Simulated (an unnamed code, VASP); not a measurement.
**One calculation of WS2, two programs**

```
S W
1.0
     3.15955    0.00000    0.00000
    -1.57977    2.73625    0.00000
     0.00000    0.00000   23.80426
S W
4 2
Direct
  0.33333 0.66667 0.18904
  0.33333 0.66667 0.32146
  0.33333 0.00000 0.46597
  0.33333 0.00000 0.59839
  0.66667 0.33333 0.25525
  0.00000 0.33333 0.53218
```

Alike in both runs: task single point; functional PBE; dispersion D3(BJ); k mesh 9 × 9 × 1; occupations gaussian, width 0.05 eV; no spin polarisation.

|  | VASP | unnamed code |
| --- | --- | --- |
| version | VASP 6.6.1 | unnamed code |
| potentials or method | VASP PAW PBE potentials, release 64 (S, W_sv) | scalar-relativistic, plane waves, PAW |
| plane-wave cutoff (eV) | 400 | 420 |
| valence electrons in the cell | 52 | 52 |

VASP gave:

* gap on the k mesh at the Fermi level (eV): 1.74
* rms of the force components (eV/Å): 0.019

Problem. Which values does the unnamed code return?

Solution. gap on the k mesh at the Fermi level (eV): 1.73; rms of the force components (eV/Å): 0.019.

Spin-orbit coupling is off throughout.

How long it took:

- unnamed code: 27 s of wall time on 1 thread of an Intel Xeon Platinum 8488C (Sapphire Rapids), started by `dft run input.yaml --threads 1 --pin off --max-ram 3072MiB --backend cpu --events-out ev --progress --plain --runs-dir out`.

Each time is that of a single run on a shared host, so it is rough. A time includes anything else that the run computed. The unnamed code was a development build. These times show the scale of the cost.
